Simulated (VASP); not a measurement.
Here is a VASP 6.6.1 calculation.

INCAR

```
PREC = Accurate
ENCUT = 500
EDIFF = 1E-6
ISMEAR = -1
SIGMA = 0.04
LREAL = False
LASPH = True
NELM = 120
ALGO = Normal
ISIF = 2
LWAVE = False
LCHARG = True
GGA = PE
LELF = True
LVHAR = True
NBANDS = 16
GGA_COMPAT = False
```

KPOINTS

```
regular mesh
0
Gamma
  5 5 5
```

The input POSCAR:

```
NbTe
1.0
    3.4257000000      0.0000000000      0.0000000000
    0.0000000000      3.4257000000      0.0000000000
    0.0000000000      0.0000000000      3.4257000000
Nb Te
1 1
Direct
    0.5000000000      0.5000000000      0.5000000000
    0.0000000000      0.0000000000      0.0000000000
```

Potentials or basis: VASP PAW PBE potentials, release 64 (Nb_sv, Te).

Run with:

```bash
$ cat potpaw_PBE.64/Nb_sv/POTCAR potpaw_PBE.64/Te/POTCAR > POTCAR
$ mpirun -np 1 vasp_std > vasp.out
```

(1) What does it give for the pressure?

(2) Predict the band gap on the k mesh.

## Answers

(1) -0.2 GPa.

(2) zero (an odd number of electrons rules out a gap without spin polarisation).

Caveat: the k points lie up to 0.37 Å⁻¹ apart, too coarse for converged energies and pressures of a metal; spin-orbit coupling is left out, which moves the levels of the heavy elements; an odd number of electrons without spin polarisation forces a metal; a magnetic or distorted state may lie lower.

Time and hardware: the PBE single point behind this (2 atoms in its input) took 9.3 s on one MPI rank of Intel Xeon (Emerald Rapids). The host was shared, so the time is rough.
